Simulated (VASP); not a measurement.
Input of a VASP 6.6.1 run:

The input INCAR:

```
SYSTEM = ZrTa3Ge4
ALGO     = Normal         ! electronic algorithm
EDIFF    = 1E-6           ! SCF threshold, eV
ENCUT    = 500            ! plane-wave cutoff, eV
GGA      = PE             ! functional
GGA_COMPAT= .FALSE.      
ISIF     = 2              ! what is computed and relaxed
ISMEAR   = 0              ! smearing method
LASPH    = .TRUE.         ! aspherical terms in the spheres
LCHARG   = .FALSE.        ! write CHGCAR
LREAL    = .FALSE.        ! projectors in reciprocal space
LWAVE    = .FALSE.        ! write WAVECAR
NBANDS   = 60             ! bands
NELM     = 120            ! most SCF steps
PREC     = Accurate       ! precision mode
SIGMA    = 0.2            ! smearing width, eV
```

File KPOINTS:

```
k-points
0
G
  3 3 3
  0 0 0
```

The input POSCAR:

```
ZrTa3Ge4
1.0
    5.3024746370      0.0000000000      0.0000000000
    0.0000000000      5.3024746370      0.0000000000
    0.0000000000      0.0000000000      5.3024746370
Zr Ta Ge
1 3 4
Direct
    0.0000000000      0.0000000000      0.0000000000
    0.0000000000      0.5000000000      0.5000000000
    0.5000000000      0.0000000000      0.5000000000
    0.5000000000      0.5000000000      0.0000000000
    0.5000000000      0.0000000000      0.0000000000
    0.5000000000      0.5000000000      0.5000000000
    0.0000000000      0.0000000000      0.5000000000
    0.0000000000      0.5000000000      0.0000000000
```

Potentials or basis: VASP PAW PBE potentials, release 64 (Zr_sv, Ta_pv, Ge_d).

The run is started by

```bash
$ cat potpaw_PBE.64/Zr_sv/POTCAR potpaw_PBE.64/Ta_pv/POTCAR potpaw_PBE.64/Ge_d/POTCAR > POTCAR
$ mpirun -np 1 vasp_std > vasp.out
```

**Question.** Estimate the pressure.

**Answer.** 0.1 GPa.

**Question.** Predict the band gap on the k mesh.

**Answer.** Zero (an odd number of electrons rules out a gap without spin polarisation).

Caveat: the k points lie up to 0.39 Å⁻¹ apart, too coarse for converged energies and pressures of a metal; spin-orbit coupling is left out, which moves the levels of the heavy elements; an odd number of electrons without spin polarisation forces a metal; a magnetic or distorted state may lie lower.

The PBE single point behind this (8 atoms in its input) needed 98 s on one MPI rank of Intel Xeon 8481C. The host was shared with other jobs.
